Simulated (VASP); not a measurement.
A run of VASP 6.6.1 is set up as follows.

INCAR

```
SYSTEM = Hf6MgO16
PREC = Accurate
ENCUT = 520
EDIFF = 1E-6
ISMEAR = -1
SIGMA = 0.01
LREAL = .False.
LASPH = .True.
NELM = 120
ALGO = Normal
ISIF = 2
LWAVE = .False.
LCHARG = .True.
GGA = PE
LELF = .True.
LVHAR = .True.
NBANDS = 96
NELECT = 164.0
GGA_COMPAT = .False.
```

Contents of KPOINTS:

```
Automatic mesh
0
Gamma
  1 1 1
  0 0 0
```

The input POSCAR:

```
Hf6MgO16
1.0
    0.0000000000      5.0690718900      5.1011025500
    5.2936327600      0.0000000000      5.1011025500
    5.2936327600      5.0690718900      0.0000000000
Hf Mg O
6 1 16
Direct
    0.2511902995      0.0206068240      0.0177445330
    0.7817427024      0.9957628293      0.4705727388
    0.2200127698      0.0531409233      0.4851068414
    0.7196374975      0.5324939657      0.0088960645
    0.2325533836      0.5084672022      0.4649259729
    0.7797764797      0.9890264235      0.9523224509
    0.6329068294      0.5205802732      0.6049069433
   -0.0126819395      0.2785973934      0.0963126334
    0.5313640836      0.8536043484      0.5308573875
    0.3814275252      0.4498637414      0.6612777500
    0.9172996542      0.9260518385      0.1781456503
    0.1356764968      0.3843822501      0.3463089737
    0.6072378622      0.9166748456      0.8214627278
    0.3706409073      0.6764693885      0.1198066645
    0.8425208398      0.1692827751      0.5845624916
    0.1339577037      0.8678655198      0.3994813673
    0.6825198718      0.3274845242      0.9066605886
    0.4140431331      0.0682963172      0.1428021950
    0.8980356000      0.6142839278      0.6622725139
    0.2049980872      0.1665388465      0.7152873420
    0.7319008799      0.6636395803      0.1844041363
    0.0895966423      0.8263324052      0.8065275592
    0.5678108383      0.2862590333      0.3381210758
```

Potentials or basis: VASP PAW PBE potentials, release 64 (Hf_pv, Mg, O).

Run with:

```console
$ cat potpaw_PBE.64/Hf_pv/POTCAR potpaw_PBE.64/Mg/POTCAR potpaw_PBE.64/O/POTCAR > POTCAR
$ mpirun -np 1 vasp_gam > vasp.out
```

Question: Predict the largest force.

Answer: 0.962 eV/Å.

Forces on the atoms (eV/Å):
```
Hf   0.086  0.054 -0.060
Hf   0.019  0.002 -0.017
Hf   0.070  0.087 -0.078
Hf   0.040 -0.049 -0.076
Hf  -0.018  0.043 -0.003
Hf   0.094 -0.035 -0.058
Mg  -0.841  0.107  0.454
O   -0.060 -0.101 -0.011
O    0.039 -0.034 -0.013
O   -0.003 -0.152  0.144
O    0.091 -0.044 -0.028
O    0.080  0.169 -0.065
O    0.011  0.086 -0.006
O    0.119  0.080  0.019
O    0.049 -0.032 -0.042
O    0.097 -0.075 -0.032
O   -0.031  0.054  0.034
O   -0.012 -0.001 -0.089
O    0.000  0.003  0.008
O   -0.007  0.093  0.045
O   -0.017 -0.036 -0.094
O    0.189 -0.244 -0.024
O    0.006  0.026 -0.007
```

Caveat: the k points lie up to 1.06 Å⁻¹ apart, too coarse for converged energies, forces and pressures; the cell carries a net charge on a neutralising background, which shifts energy and pressure.

Timing: the PBE single point behind this (23 atoms in its input) took 76 s of wall time on one MPI rank of Intel Xeon Platinum 8259CL (Skylake/Cascade Lake). The host was shared with other jobs, which can slow a run.
